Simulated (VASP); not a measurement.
# Yb (P6_3/mmc) in VASP: single point with r2SCAN

Aim: the single point of Yb with r2SCAN.

Program: VASP 6.6.1. These are calculated values, not measurements. Logs are shortened: lines on timing, memory, paths and dates and some standing lists are left out, and cuts for length are marked.

## (1) The cell of the first run

Symmetry: P6_3/mmc, No. 194, hexagonal system. The conventional cell has a = 3.678 Å, b = 3.678 Å, c = 12.074 Å, α = 90.00°, β = 90.00°, γ = 120.00°. Yb (site symmetry -3m) has 12 Yb at 3.68 to 3.69 Å within 4.8 Å. Within 4.8 Å of Yb (site symmetry -6m2) lie 12 Yb at 3.68 to 3.69 Å.

This isn't the form of Yb at room conditions, which is fcc.

## (2) Single point, r2SCAN

Input file POSCAR:

```
Yb
1.0
    3.6777790689      0.0000000000      0.0000000000
   -1.8388895344      3.1850501032      0.0000000000
    0.0000000000      0.0000000000     12.0743456148
Yb
4
Direct
    0.0000000000      0.0000000000      0.0000000000
    0.0000000000      1.0000000000      0.5000000000
    0.3333333333      0.6666666667      0.2500000000
    0.6666666667      0.3333333333      0.7500000000
```

Input file INCAR.step1:

```
  PREC = Accurate
  ENCUT = 520
  ISMEAR = -1
  SIGMA = 0.1
  LREAL = F
  LASPH = T
  NELM = 100
  NBANDS = 56
  GGA = PE
  ALGO = Normal
  EDIFF = 1E-4
  LWAVE = T
  LCHARG = F
```

Input file INCAR.step2:

```
  PREC = Accurate
  ENCUT = 520
  EDIFF = 1E-7
  ISMEAR = -1
  SIGMA = 0.1
  LREAL = F
  LASPH = T
  NELM = 100
  ALGO = Normal
  ISIF = 2
  LWAVE = F
  LCHARG = T
  METAGGA = R2SCAN
  LMIXTAU = T
  LELF = T
  LVHAR = T
  NBANDS = 56
  ISTART = 1
```

Input file KPOINTS:

```
regular mesh
0
Gamma
  9 9 3
```

Potentials or basis: VASP PAW PBE potentials, release 64 (Yb).

Launch:

```bash
$ cat potpaw_PBE.64/Yb/POTCAR > POTCAR
$ cp INCAR.step1 INCAR
$ mpirun -np 1 vasp_std > vasp.out
$ cp INCAR.step2 INCAR
$ mpirun -np 1 vasp_std > vasp.out
```

OUTCAR:

```text
PREC = Accurate
   ENCUT = 520
   EDIFF = 1E-7
   ISMEAR = -1
   LREAL = F
   LASPH = T
   NELM = 100
   ISIF = 2
   METAGGA = R2SCAN
   ISTART = 1

 ion  position               nearest neighbor table
   1  0.000  0.000  0.000-   3 3.69   4 3.69   3 3.69   4 3.69   4 3.69   3 3.69
   2  0.000  0.000  0.500-   3 3.69   4 3.69   3 3.69   4 3.69   4 3.69   3 3.69
   3  0.333  0.667  0.250-   1 3.69   2 3.69   1 3.69   2 3.69   1 3.69   2 3.69
   4  0.667  0.333  0.750-   1 3.69   2 3.69   1 3.69   2 3.69   1 3.69   2 3.69

  LATTYP: Found a hexagonal cell.
 ALAT       =     3.6777790689
 C/A-ratio  =     3.2830535463

  Lattice vectors:

 A1 = (   3.6777790689,   0.0000000000,   0.0000000000)
 A2 = (  -1.8388895344,   3.1850501032,   0.0000000000)
 A3 = (   0.0000000000,   0.0000000000,  12.0743456148)

Analysis of symmetry for initial positions (statically):
=====================================================================
 Subroutine PRICEL returns:
 Original cell was already a primitive cell.

 Routine SETGRP: Setting up the symmetry group for a
 hexagonal supercell.

 Subroutine GETGRP returns: Found 24 space group operations
 (whereof 12 operations were pure point group operations)
 out of a pool of 24 trial point group operations.

The static configuration has the point symmetry D_3d.
 The point group associated with its full space group is D_6h.

Analysis of symmetry for dynamics (positions and initial velocities):
=====================================================================
 Subroutine PRICEL returns:
 Original cell was already a primitive cell.

 Routine SETGRP: Setting up the symmetry group for a
 hexagonal supercell.

 Subroutine GETGRP returns: Found 24 space group operations
 (whereof 12 operations were pure point group operations)
 out of a pool of 24 trial point group operations.

The dynamic configuration has the point symmetry D_3d.
 The point group associated with its full space group is D_6h.

 Subroutine INISYM returns: Found 24 space group operations
 (whereof 12 operations are pure point group operations),
 and found     1 'primitive' translations

----------------------------------------------------------------------------------------

                                     Primitive cell

  volume of cell :     141.4378

  direct lattice vectors                    reciprocal lattice vectors
     3.677779069  0.000000000  0.000000000     0.271903228  0.156983402  0.000000000
    -1.838889534  3.185050103  0.000000000     0.000000000  0.313966804  0.000000000
     0.000000000  0.000000000 12.074345615     0.000000000  0.000000000  0.082820223

  length of vectors
     3.677779069  3.677779069 12.074345615     0.313966804  0.313966804  0.082820223

  position of ions in fractional coordinates (direct lattice)
     0.000000000  0.000000000  0.000000000
     0.000000000  0.000000000  0.500000000
     0.333333333  0.666666667  0.250000000
     0.666666667  0.333333333  0.750000000

  ion indices of the primitive-cell ions
   primitive index   ion index
                 1           1
                 2           2
                 3           3
                 4           4

----------------------------------------------------------------------------------------

 KPOINTS: regular mesh

Automatic generation of k-mesh.
 Grid dimensions read from file:
 generate k-points for:    9    9    3

 Generating k-lattice:

  Cartesian coordinates                     Fractional coordinates (reciprocal lattice)
     0.030211470  0.017442600  0.000000000     0.111111111  0.000000000  0.000000000
     0.000000000  0.034885200  0.000000000     0.000000000  0.111111111  0.000000000
     0.000000000  0.000000000  0.027606741     0.000000000  0.000000000  0.333333333

  Length of vectors
     0.034885200  0.034885200  0.027606741

  Shift w.r.t. Gamma in fractional coordinates (k-lattice)
     0.000000000  0.000000000  0.000000000

 Subroutine IBZKPT returns following result:
 ===========================================

 Found     24 irreducible k-points:

 Following reciprocal coordinates:
            Coordinates               Weight
  0.000000  0.000000  0.000000      1.000000
  0.111111  0.000000  0.000000      6.000000
  0.222222  0.000000  0.000000      6.000000
  0.333333  0.000000  0.000000      6.000000
  0.444444  0.000000  0.000000      6.000000
  0.111111  0.111111  0.000000      6.000000
[... 16 lines left out ...]
  0.333333  0.222222  0.333333     24.000000
  0.333333  0.333333  0.333333      4.000000
   k-points           NKPTS =     24   k-points in BZ     NKDIM =     24   number of bands    NBANDS=     56
   number of dos      NEDOS =    301   number of ions     NIONS =      4
   total plane-waves  NPLWV =  70560
   dimension x,y,z NGX =    28 NGY =   28 NGZ =   90
   dimension x,y,z NGXF=    56 NGYF=   56 NGZF=  180
   ions per type =               4
   NGX,Y,Z   is equivalent  to a cutoff of  12.66, 12.66, 12.39 a.u.
   NGXF,Y,Z  is equivalent  to a cutoff of  25.31, 25.31, 24.78 a.u.
 SYSTEM =  unknown system
   PREC   = accura    normal or accurate (medium, high low for compatibility)
   ISTART =      1    job   : 0-new  1-cont  2-samecut
   ICHARG =      0    charge: 1-file 2-atom 10-const
   ISPIN  =      1    spin polarized calculation?
   LNONCOLLINEAR =      F non collinear calculations
   LSORBIT =      F    spin-orbit coupling
   LASPH  =      T    aspherical Exc in radial PAW
   ENCUT  =  520.0 eV  38.22 Ry    6.18 a.u.   6.84  6.84 22.45*2*pi/ulx,y,z
   NELM   =    100;   NELMIN=  2; NELMDL=  0     # of ELM steps
   EDIFF  = 0.1E-06   stopping-criterion for ELM
   LREAL  =      F    real-space projection
   EDIFFG = 0.1E-05   stopping-criterion for IOM
   NSW    =      0    number of steps for IOM
   IBRION =     -1    ionic relax: 0-MD 1-quasi-New 2-CG
   NFREE  =      0    steps in history (QN), initial steepest desc. (CG)
   ISIF   =      2    stress and relaxation
   ISYM   =      2    0-nonsym 1-usesym 2-fastsym
   POTIM  = 0.5000    time-step for ionic-motion
   TEBEG  =    0.0;   TEEND  =   0.0 temperature during run
   PSTRESS=    0.0 pullay stress
   NELECT =      96.0000    total number of electrons
   NUPDOWN=      -1.0000    fix difference up-down
   EMIN   =  10.00;   EMAX   =-10.00  energy-range for DOS
   EFERMI =   0.00;   METHOD = LEGACY
   ISMEAR =    -1;   SIGMA  =   0.10  broadening in eV -4-tet -1-fermi 0-gaus
   EFERMI_NEDOS =   21; number of points for ismear=-14 and -15
   IALGO  =     38    algorithm
   IMIX   =      4    mixing-type and parameters
     AMIX     =   0.40;   BMIX     =  1.00
     AMIX_MAG =   1.60;   BMIX_MAG =  1.00
  volume/ion in A,a.u.               =      35.36       238.62
  Fermi-wavevector in a.u.,A,eV,Ry     =   1.438722  2.718789 28.162966  2.069920
  Thomas-Fermi vector in A             =   2.557657
   LORBIT       =      0    0 simple, 1 ext, 2 COOP (PROOUT), +10 PAW based schemes
   METAGGA = R2SCAN    functional components
   LHFCALC =     F    Hartree Fock is set to
   AEXX    =    0.0000 exact exchange contribution
   IVDW    =     0    specifies the selected vdW correction
   LEPSILON=     F    determine dielectric tensor
   LRPA    =     F    only Hartree local field effects (RPA)
 non-spin polarized calculation
  energy-cutoff  :      520.00
  volume of cell :      141.44
 maximum number of plane-waves:      3843
 NGX is ok and might be reduce to    28

 number of electron      96.0000044 magnetization

 Free energy of the ion-electron system (eV)
  ---------------------------------------------------
  ext. energy  EPLUGINS =         0.00000000
  ---------------------------------------------------
  free energy    TOTEN  =      -142.26017892 eV

  energy without entropy =     -141.87519069  energy(sigma->0) =     -142.06768481

 E-fermi :   1.5932     XC(G=0): -10.2219

 val. band max:        1.5819032273   @ k =   0.2222   0.0000   0.0000
 cond. band min:       1.6074304877   @ k =   0.3333   0.3333   0.3333
 fundamental gap:      0.0255272604
 Fermi energy:         1.5931808976

 k-point     1 :       0.0000    0.0000    0.0000
  band No.  band energies     occupation
      1     -51.8380      2.00000
      2     -51.8287      2.00000
      3     -51.8287      2.00000
      4     -51.8195      2.00000
      5     -23.7247      2.00000
      6     -23.5519      2.00000
[... 48 lines left out ...]
     55       4.6517      0.00000
     56       4.6948      0.00000

 k-point     2 :       0.1111    0.0000    0.0000
  band No.  band energies     occupation
      1     -51.8360      2.00000
      2     -51.8272      2.00000
      3     -51.8272      2.00000
      4     -51.8185      2.00000
      5     -23.7105      2.00000
      6     -23.5566      2.00000
[... 48 lines left out ...]
     55       4.7643      0.00000
     56       4.8381      0.00000

 k-point     3 :       0.2222    0.0000    0.0000
  band No.  band energies     occupation
      1     -51.8308      2.00000
      2     -51.8234      2.00000
      3     -51.8234      2.00000
      4     -51.8160      2.00000
      5     -23.6725      2.00000
      6     -23.5906      2.00000
[... 1172 lines left out ...]
 k-point    23 :       0.3333    0.2222    0.3333
  band No.  band energies     occupation
      1     -51.8168      2.00000
      2     -51.8160      2.00000
      3     -51.8139      2.00000
      4     -51.8131      2.00000
      5     -23.6759      2.00000
      6     -23.6687      2.00000
[... 48 lines left out ...]
     55       3.0903      0.00000
     56       3.4875      0.00000

 k-point    24 :       0.3333    0.3333    0.3333
  band No.  band energies     occupation
      1     -51.8142      2.00000
      2     -51.8142      2.00000
      3     -51.8142      2.00000
      4     -51.8142      2.00000
      5     -23.6457      2.00000
      6     -23.6440      2.00000
[... 48 lines left out ...]
     55       2.7664      0.00002
     56       3.1296      0.00000

------------------------ aborting loop because EDIFF is reached ----------------------------------------

  FORCE on cell =-STRESS in cart. coord.  units (eV):
  Direction    XX          YY          ZZ          XY          YZ          ZX
  --------------------------------------------------------------------------------------
  -------------------------------------------------------------------------------------
  Total       -0.2456104     -0.2456104     -0.2791718     -0.0000000      0.0000000      0.0000000
  in kB       -2.7822225     -2.7822225     -3.1623990     -0.0000000      0.0000000      0.0000000
  external PRESSURE =      -2.9089480 kB  Pullay stress =       0.0000000 kB

 VOLUME and BASIS-vectors are now :
 -----------------------------------------------------------------------------
  energy-cutoff  :      520.00
  volume of cell :      141.44
      direct lattice vectors                 reciprocal lattice vectors
     3.677779069  0.000000000  0.000000000     0.271903228  0.156983402  0.000000000
    -1.838889534  3.185050103  0.000000000     0.000000000  0.313966804  0.000000000
     0.000000000  0.000000000 12.074345615     0.000000000  0.000000000  0.082820223

 POSITION                                       TOTAL-FORCE (eV/Angst)
 -----------------------------------------------------------------------------------
      0.00000      0.00000      0.00000         0.000000      0.000000     -0.000000
      0.00000      0.00000      6.03717         0.000000      0.000000     -0.000000
     -0.00000      2.12337      3.01859         0.000000     -0.000000      0.000000
      1.83889      1.06168      9.05576        -0.000000      0.000000     -0.000000
 -----------------------------------------------------------------------------------
    total drift:                                0.000000     -0.000000      0.000000

  FREE ENERGIE OF THE ION-ELECTRON SYSTEM (eV)
  ---------------------------------------------------
  free  energy   TOTEN  =      -142.2601789194 eV

  energy  without entropy=     -141.8751906922  energy(sigma->0) =     -142.06768481
```

Run time: 53 min. Hardware: 1 thread of Intel Xeon Platinum 8488C (Sapphire Rapids), shared host; peak memory 0.38 GiB.

What came out:

| Quantity | Value |
| --- | --- |
| Free energy | -142.2602 eV |
| Pressure | -0.3 GPa |
| Band gap on the k mesh | zero (bands 48 and 49 overlap by 0.19 eV) |

Caveat: the PAW data sets were made with another functional, which shifts forces and pressure a little; spin-orbit coupling is left out, which moves the levels of the heavy elements. Spin polarisation is off, so any magnetic state and its effect on volume and gap are missing.

The gap in the log of VASP goes by the Fermi energy; the results here count the filled bands.